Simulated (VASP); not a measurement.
# ZrOs (R-3m) in VASP: notebook

The runs below take ZrOs through electric field gradients, with LDA.

All numbers are computed with VASP 6.6.1; they aren't measurements. Logs are shortened: lines on timing, memory, paths and dates and some standing lists are left out, and cuts for length are marked.

## Step 1: The cell of the first run

Symmetry: R-3m, No. 166, trigonal system. Conventional cell: a = 4.661 Å, b = 4.661 Å, c = 5.539 Å, α = 90.00°, β = 90.00°, γ = 120.00°. Zr (site symmetry -3m) has 8 Os at 2.77 to 2.84 Å and 6 Zr at 3.26 Å within 3.7 Å. Os (site symmetry -3m) has 8 Zr at 2.77 to 2.84 Å and 6 Os at 3.26 Å within 3.7 Å.

## Step 2: Electric field gradients, LDA (equal xy, yz and zx shear strains of -2 %)

Contents of INCAR:

```
SYSTEM = ZrOs
ALGO = Normal ; EDIFF = 1E-8
ENCUT = 520 ; ISIF = 2
ISMEAR = -1 ; LASPH = .TRUE.
LCHARG = .FALSE. ; LEFG = .TRUE.
LREAL = .FALSE. ; LWAVE = .FALSE.
NBANDS = 17 ; NELM = 100
PREC = Accurate ; SIGMA = 0.03
```

Contents of KPOINTS:

```
k-points
0
G
  13 13 13
  0 0 0
```

Contents of POSCAR:

```
ZrOs
1.0
    3.2630000000     -0.0326300000     -0.0326300000
   -0.0326300000      3.2630000000     -0.0326300000
   -0.0326300000     -0.0326300000      3.2630000000
Zr Os
1 1
Direct
    0.5000000000      0.5000000000      0.5000000000
    0.0000000000      0.0000000000      0.0000000000
```

Potentials or basis: VASP PAW LDA potentials, release 64 (Zr_sv, Os).

Launch:

```bash
cat potpaw_LDA.64/Zr_sv/POTCAR potpaw_LDA.64/Os/POTCAR > POTCAR
mpirun -np 1 vasp_std > vasp.out
```

OUTCAR:

```text
SYSTEM = ZrOs
   EDIFF = 1E-8
   ENCUT = 520
   ISIF = 2
   ISMEAR = -1
   LASPH = .TRUE.
   LREAL = .FALSE.
   NELM = 100
   PREC = Accurate

 ion  position               nearest neighbor table
   1  0.500  0.500  0.500-   2 2.77   2 2.77   2 2.84   2 2.84   2 2.84   2 2.84   2 2.84   2 2.84

   2  0.000  0.000  0.000-   1 2.77   1 2.77   1 2.84   1 2.84   1 2.84   1 2.84   1 2.84   1 2.84

  LATTYP: Found a trigonal (rhomboedric) cell.
 ALAT       =     3.2633262837
 COS(alpha) =    -0.0198960208

  Lattice vectors:

 A1 = (   3.2630000000,  -0.0326300000,  -0.0326300000)
 A2 = (  -0.0326300000,   3.2630000000,  -0.0326300000)
 A3 = (  -0.0326300000,  -0.0326300000,   3.2630000000)

Analysis of symmetry for initial positions (statically):
=====================================================================
 Subroutine PRICEL returns:
 Original cell was already a primitive cell.

 Routine SETGRP: Setting up the symmetry group for a
 trigonal (rhombohedral) supercell.

 Subroutine GETGRP returns: Found 12 space group operations
 (whereof 12 operations were pure point group operations)
 out of a pool of 12 trial point group operations.

The static configuration has the point symmetry D_3d.

Analysis of symmetry for dynamics (positions and initial velocities):
=====================================================================
 Subroutine PRICEL returns:
 Original cell was already a primitive cell.

 Routine SETGRP: Setting up the symmetry group for a
 trigonal (rhombohedral) supercell.

 Subroutine GETGRP returns: Found 12 space group operations
 (whereof 12 operations were pure point group operations)
 out of a pool of 12 trial point group operations.

The dynamic configuration has the point symmetry D_3d.

 Subroutine INISYM returns: Found 12 space group operations
 (whereof 12 operations are pure point group operations),
 and found     1 'primitive' translations

----------------------------------------------------------------------------------------

                                     Primitive cell

  volume of cell :      34.7312

  direct lattice vectors                    reciprocal lattice vectors
     3.263000000 -0.032630000 -0.032630000     0.306528367  0.003096246  0.003096246
    -0.032630000  3.263000000 -0.032630000     0.003096246  0.306528367  0.003096246
    -0.032630000 -0.032630000  3.263000000     0.003096246  0.003096246  0.306528367

  length of vectors
     3.263326284  3.263326284  3.263326284     0.306559640  0.306559640  0.306559640

  position of ions in fractional coordinates (direct lattice)
     0.500000000  0.500000000  0.500000000
     0.000000000  0.000000000  0.000000000

  ion indices of the primitive-cell ions
   primitive index   ion index
                 1           1
                 2           2

----------------------------------------------------------------------------------------

 KPOINTS: k-points

Automatic generation of k-mesh.
 Grid dimensions read from file:
 generate k-points for:   13   13   13

 Generating k-lattice:

  Cartesian coordinates                     Fractional coordinates (reciprocal lattice)
     0.023579105  0.000238173  0.000238173     0.076923077 -0.000000000 -0.000000000
     0.000238173  0.023579105  0.000238173    -0.000000000  0.076923077 -0.000000000
     0.000238173  0.000238173  0.023579105    -0.000000000 -0.000000000  0.076923077

  Length of vectors
     0.023581511  0.023581511  0.023581511

  Shift w.r.t. Gamma in fractional coordinates (k-lattice)
     0.000000000  0.000000000  0.000000000

 Subroutine IBZKPT returns following result:
 ===========================================

 Found    231 irreducible k-points:

 Following reciprocal coordinates:
            Coordinates               Weight
  0.000000  0.000000  0.000000      1.000000
  0.076923  0.000000  0.000000      6.000000
  0.153846  0.000000  0.000000      6.000000
  0.230769  0.000000  0.000000      6.000000
  0.307692  0.000000  0.000000      6.000000
  0.384615  0.000000  0.000000      6.000000
[... 16 lines left out ...]
  0.384615  0.153846  0.000000     12.000000
  0.461538  0.153846  0.000000     12.000000
 [... further k-points ...]
   k-points           NKPTS =    231   k-points in BZ     NKDIM =    231   number of bands    NBANDS=     17
   number of dos      NEDOS =    301   number of ions     NIONS =      2
   total plane-waves  NPLWV =  13824
   dimension x,y,z NGX =    24 NGY =   24 NGZ =   24
   dimension x,y,z NGXF=    48 NGYF=   48 NGZF=   48
   ions per type =               1   1
   NGX,Y,Z   is equivalent  to a cutoff of  12.23, 12.23, 12.23 a.u.
   NGXF,Y,Z  is equivalent  to a cutoff of  24.45, 24.45, 24.45 a.u.
 SYSTEM =  ZrOs
   PREC   = accura    normal or accurate (medium, high low for compatibility)
   ISTART =      0    job   : 0-new  1-cont  2-samecut
   ICHARG =      2    charge: 1-file 2-atom 10-const
   ISPIN  =      1    spin polarized calculation?
   LNONCOLLINEAR =      F non collinear calculations
   LSORBIT =      F    spin-orbit coupling
   LASPH  =      T    aspherical Exc in radial PAW
   ENCUT  =  520.0 eV  38.22 Ry    6.18 a.u.   6.07  6.07  6.07*2*pi/ulx,y,z
   NELM   =    100;   NELMIN=  2; NELMDL= -5     # of ELM steps
   EDIFF  = 0.1E-07   stopping-criterion for ELM
   LREAL  =      F    real-space projection
   EDIFFG = 0.1E-06   stopping-criterion for IOM
   NSW    =      0    number of steps for IOM
   IBRION =     -1    ionic relax: 0-MD 1-quasi-New 2-CG
   NFREE  =      0    steps in history (QN), initial steepest desc. (CG)
   ISIF   =      2    stress and relaxation
   ISYM   =      2    0-nonsym 1-usesym 2-fastsym
   POTIM  = 0.5000    time-step for ionic-motion
   TEBEG  =    0.0;   TEEND  =   0.0 temperature during run
   PSTRESS=    0.0 pullay stress
   NELECT =      20.0000    total number of electrons
   NUPDOWN=      -1.0000    fix difference up-down
   EMIN   =  10.00;   EMAX   =-10.00  energy-range for DOS
   EFERMI =   0.00;   METHOD = LEGACY
   ISMEAR =    -1;   SIGMA  =   0.03  broadening in eV -4-tet -1-fermi 0-gaus
   EFERMI_NEDOS =   21; number of points for ismear=-14 and -15
   IALGO  =     38    algorithm
   IMIX   =      4    mixing-type and parameters
     AMIX     =   0.40;   BMIX     =  1.00
     AMIX_MAG =   1.60;   BMIX_MAG =  1.00
  volume/ion in A,a.u.               =      17.37       117.19
  Fermi-wavevector in a.u.,A,eV,Ry     =   1.362003  2.573813 25.239527  1.855053
  Thomas-Fermi vector in A             =   2.488531
   LORBIT       =      0    0 simple, 1 ext, 2 COOP (PROOUT), +10 PAW based schemes
   GGA     = CA    functional components
   LHFCALC =     F    Hartree Fock is set to
   AEXX    =    0.0000 exact exchange contribution
   IVDW    =     0    specifies the selected vdW correction
   LEPSILON=     F    determine dielectric tensor
   LRPA    =     F    only Hartree local field effects (RPA)
 non-spin polarized calculation
  energy-cutoff  :      520.00
  volume of cell :       34.73
 maximum number of plane-waves:       953
   NGX = 13   NGY = 13   NGZ = 13

 number of electron      20.0000000 magnetization

 Free energy of the ion-electron system (eV)
  ---------------------------------------------------
  ext. energy  EPLUGINS =         0.00000000
  ---------------------------------------------------
  free energy    TOTEN  =       -23.03524081 eV

  energy without entropy =      -23.03310984  energy(sigma->0) =      -23.03417533

 E-fermi :   9.7065     XC(G=0): -12.8305

 val. band max:        9.7026943678   @ k =  -0.3846  -0.4615   0.0769
 cond. band min:       9.7075941265   @ k =  -0.4615  -0.4615   0.0769
 fundamental gap:      0.0048997587
 Fermi energy:         9.7064765635

 k-point     1 :       0.0000    0.0000    0.0000
  band No.  band energies     occupation
      1     -38.8006      2.00000
      2     -16.8238      2.00000
      3     -16.8001      2.00000
      4     -16.8001      2.00000
      5       1.7674      2.00000
      6       4.4961      2.00000
[... 9 lines left out ...]
     16      17.7154      0.00000
     17      17.7154      0.00000

 k-point     2 :       0.0769    0.0000    0.0000
  band No.  band energies     occupation
      1     -38.7979      2.00000
      2     -16.8440      2.00000
      3     -16.8107      2.00000
      4     -16.7987      2.00000
      5       1.8980      2.00000
      6       4.5565      2.00000
[... 9 lines left out ...]
     16      17.4063      0.00000
     17      18.3606      0.00000

 k-point     3 :       0.1538    0.0000    0.0000
  band No.  band energies     occupation
      1     -38.7904      2.00000
      2     -16.9275      2.00000
      3     -16.8116      2.00000
      4     -16.7950      2.00000
      5       2.2777      2.00000
      6       4.7351      2.00000
[... 9 lines left out ...]
     16      16.4605      0.00000
     17      19.7100      0.00000

 k-point     4 :       0.2308    0.0000    0.0000
  band No.  band energies     occupation
      1     -38.7797      2.00000
      2     -17.0470      2.00000
      3     -16.8087      2.00000
      4     -16.7897      2.00000
      5       2.8708      2.00000
      6       5.0227      2.00000
[... 9 lines left out ...]
     16      15.4683      0.00000
     17      21.3095      0.00000
[... 343 lines left out ...]
      1     -38.7597      2.00000
      2     -17.1569      2.00000
      3     -16.8985      2.00000
      4     -16.7851      2.00000
      5       3.8819      2.00000
      6       5.5500      2.00000
[... 9 lines left out ...]
     16      15.7326      0.00000
     17      20.9675      0.00000

 k-point    23 :       0.3846    0.1538    0.0000
  band No.  band energies     occupation
      1     -38.7509      2.00000
      2     -17.2522      2.00000
      3     -16.8911      2.00000
      4     -16.7793      2.00000
      5       4.4782      2.00000
      6       5.7938      2.00000
[... 9 lines left out ...]
     16      15.3307      0.00000
     17      21.9437      0.00000

 k-point    24 :       0.4615    0.1538    0.0000
  band No.  band energies     occupation
      1     -38.7461      2.00000
      2     -17.3047      2.00000
      3     -16.8861      2.00000
      4     -16.7758      2.00000
      5       4.8902      2.00000
      6       5.8858      2.00000
[... 9 lines left out ...]
     16      15.3265      0.00000
     17      22.3861      0.00000

 [... further k-points ...]

------------------------ aborting loop because EDIFF is reached ----------------------------------------

  FORCE on cell =-STRESS in cart. coord.  units (eV):
  Direction    XX          YY          ZZ          XY          YZ          ZX
  --------------------------------------------------------------------------------------
  -------------------------------------------------------------------------------------
  Total       -1.4996349     -1.4996349     -1.4996349      0.3857074      0.3857074      0.3857074
  in kB      -69.1792873    -69.1792873    -69.1792873     17.7929737     17.7929737     17.7929737
  external PRESSURE =     -69.1792873 kB  Pullay stress =       0.0000000 kB

 VOLUME and BASIS-vectors are now :
 -----------------------------------------------------------------------------
  energy-cutoff  :      520.00
  volume of cell :       34.73
      direct lattice vectors                 reciprocal lattice vectors
     3.263000000 -0.032630000 -0.032630000     0.306528367  0.003096246  0.003096246
    -0.032630000  3.263000000 -0.032630000     0.003096246  0.306528367  0.003096246
    -0.032630000 -0.032630000  3.263000000     0.003096246  0.003096246  0.306528367

 POSITION                                       TOTAL-FORCE (eV/Angst)
 -----------------------------------------------------------------------------------
      1.59887      1.59887      1.59887        -0.000000     -0.000000     -0.000000
      0.00000      0.00000      0.00000         0.000000      0.000000      0.000000
 -----------------------------------------------------------------------------------
    total drift:                                0.000000     -0.000000     -0.000000

  FREE ENERGIE OF THE ION-ELECTRON SYSTEM (eV)
  ---------------------------------------------------
  free  energy   TOTEN  =       -23.0352408104 eV

  energy  without entropy=      -23.0331098443  energy(sigma->0) =      -23.03417533

 Electric field gradients (V/A^2)
---------------------------------------------------------------------
 ion       V_xx      V_yy      V_zz      V_xy      V_xz      V_yz
---------------------------------------------------------------------
   1      -0.000    -0.000     0.000    -2.196    -2.196    -2.196
   2       0.000     0.000    -0.000     6.998     6.998     6.998
---------------------------------------------------------------------

 Electric field gradients after diagonalization (V/A^2)
 (convention: |V_zz| > |V_xx| > |V_yy|)
----------------------------------------------------------------------
 ion       V_xx      V_yy      V_zz     asymmetry (V_yy - V_xx)/ V_zz
----------------------------------------------------------------------
   1       2.196     2.196    -4.392       0.000
   2      -6.998    -6.998    13.995       0.000
----------------------------------------------------------------------

           NMR quadrupolar parameters

 Cq : quadrupolar parameter    Cq=e*Q*V_zz/h
 eta: asymmetry parameters     (V_yy - V_xx)/ V_zz
 Q  : nuclear electric quadrupole moment in mb (millibarn)
----------------------------------------------------------------------
 ion       Cq(MHz)       eta       Q (mb)
----------------------------------------------------------------------
   1      -0.011       0.000       1.000
   2       0.034       0.000       1.000
----------------------------------------------------------------------
```

Wall time 58 s (1 thread of Intel Xeon 8481C, shared host); peak memory 0.25 GiB.

Results:

| Item | Value |
| --- | --- |
| Free energy | -23.0352 eV |
| Pressure | -6.9 GPa |
| Band gap on the k mesh | zero (bands 10 and 11 overlap by 1.05 eV) |
| Largest electric field gradient by atom | Zr -4.4; Os +14.0 V/Å² |

Electric field gradients, principal values (V/Å²):
```csv
atom,least,middle,greatest (by size)
1 Zr,2.196,2.196,-4.392
2 Os,-6.998,-6.998,13.995
```

Caveat: the cell differs from its parent crystal (equal xy, yz and zx shear strains of -2 %); the cell stands under tension; without QUAD_EFG the Cq values of the log hold for a quadrupole moment of 1 mb, not for the nuclei; spin-orbit coupling is left out, which moves the levels of the heavy elements.

## Step 3: Electric field gradients, LDA (equal xy, yz and zx shear strains of -1 %)

Contents of INCAR:

```
SYSTEM = ZrOs
ALGO = Normal
EDIFF = 1E-8
ENCUT = 520
ISIF = 2
ISMEAR = -1
LASPH = .TRUE.
LCHARG = .FALSE.
LEFG = .TRUE.
LREAL = .FALSE.
LWAVE = .FALSE.
NBANDS = 17
NELM = 60
PREC = Accurate
SIGMA = 0.03
```

KPOINTS is that of step 2.

Contents of POSCAR:

```
ZrOs
1.0
    3.2630000000     -0.0163150000     -0.0163150000
   -0.0163150000      3.2630000000     -0.0163150000
   -0.0163150000     -0.0163150000      3.2630000000
Zr Os
1 1
Direct
    0.5000000000      0.5000000000      0.5000000000
    0.0000000000      0.0000000000      0.0000000000
```

Potentials or basis: VASP PAW LDA potentials, release 64 (Zr_sv, Os).

Launch:

```bash
cat potpaw_LDA.64/Zr_sv/POTCAR potpaw_LDA.64/Os/POTCAR > POTCAR
mpirun -np 1 vasp_std > vasp.out
```

OUTCAR:

```text
SYSTEM = ZrOs
   EDIFF = 1E-8
   ENCUT = 520
   ISIF = 2
   ISMEAR = -1
   LASPH = .TRUE.
   LREAL = .FALSE.
   NELM = 60
   PREC = Accurate

 ion  position               nearest neighbor table
   1  0.500  0.500  0.500-   2 2.80   2 2.80   2 2.84   2 2.84   2 2.84   2 2.84   2 2.84   2 2.84

   2  0.000  0.000  0.000-   1 2.80   1 2.80   1 2.84   1 2.84   1 2.84   1 2.84   1 2.84   1 2.84

  LATTYP: Found a trigonal (rhomboedric) cell.
 ALAT       =     3.2630815740
 COS(alpha) =    -0.0099745013

  Lattice vectors:

 A1 = (   3.2630000000,  -0.0163150000,  -0.0163150000)
 A2 = (  -0.0163150000,   3.2630000000,  -0.0163150000)
 A3 = (  -0.0163150000,  -0.0163150000,   3.2630000000)

Analysis of symmetry for initial positions (statically):
=====================================================================
 Subroutine PRICEL returns:
 Original cell was already a primitive cell.

 Routine SETGRP: Setting up the symmetry group for a
 trigonal (rhombohedral) supercell.

 Subroutine GETGRP returns: Found 12 space group operations
 (whereof 12 operations were pure point group operations)
[... 669 lines left out ...]
    -0.016315000 -0.016315000  3.263000000     0.001540110  0.001540110  0.306481843

 POSITION                                       TOTAL-FORCE (eV/Angst)
 -----------------------------------------------------------------------------------
      1.61518      1.61518      1.61518         0.000000     -0.000000     -0.000000
      0.00000      0.00000      0.00000        -0.000000      0.000000      0.000000
 -----------------------------------------------------------------------------------
    total drift:                                0.000000     -0.000000     -0.000000

  FREE ENERGIE OF THE ION-ELECTRON SYSTEM (eV)
  ---------------------------------------------------
  free  energy   TOTEN  =       -23.0434588230 eV

  energy  without entropy=      -23.0411956056  energy(sigma->0) =      -23.04232721

 Electric field gradients (V/A^2)
---------------------------------------------------------------------
 ion       V_xx      V_yy      V_zz      V_xy      V_xz      V_yz
---------------------------------------------------------------------
   1      -0.000     0.000    -0.000    -1.020    -1.020    -1.020
   2      -0.000    -0.000    -0.000     3.669     3.669     3.669
---------------------------------------------------------------------

 Electric field gradients after diagonalization (V/A^2)
 (convention: |V_zz| > |V_xx| > |V_yy|)
----------------------------------------------------------------------
 ion       V_xx      V_yy      V_zz     asymmetry (V_yy - V_xx)/ V_zz
----------------------------------------------------------------------
   1       1.020     1.020    -2.039       0.000
   2      -3.669    -3.669     7.338       0.000
----------------------------------------------------------------------

           NMR quadrupolar parameters

 Cq : quadrupolar parameter    Cq=e*Q*V_zz/h
 eta: asymmetry parameters     (V_yy - V_xx)/ V_zz
 Q  : nuclear electric quadrupole moment in mb (millibarn)
----------------------------------------------------------------------
 ion       Cq(MHz)       eta       Q (mb)
----------------------------------------------------------------------
   1      -0.005       0.000       1.000
   2       0.018       0.000       1.000
----------------------------------------------------------------------
```

Run time: 52 s. Hardware: 1 thread of Intel Xeon 8481C, shared host; peak memory 0.25 GiB.

What came out:

| Item | Value |
| --- | --- |
| Free energy | -23.0435 eV |
| Pressure | -7.1 GPa |
| Band gap on the k mesh | zero (bands 10 and 11 overlap by 1.03 eV) |
| Largest electric field gradient by atom | Zr -2.0; Os +7.3 V/Å² |

Stress tensor (GPa, compression positive):
```
-7.10  0.84  0.84
 0.84 -7.10  0.84
 0.84  0.84 -7.10
```

Electric field gradients, principal values (V/Å²):
```
atom   least  middle  greatest (by size)
1 Zr   1.020   1.020              -2.039
2 Os  -3.669  -3.669               7.338
```

Caveat: the cell differs from its parent crystal (equal xy, yz and zx shear strains of -1 %); the cell stands under tension; without QUAD_EFG the Cq values of the log hold for a quadrupole moment of 1 mb, not for the nuclei; spin-orbit coupling is left out, which moves the levels of the heavy elements.

(Part 1 of 2 ends here.)

The gap in the log of VASP goes by the Fermi energy; the results here count the filled bands.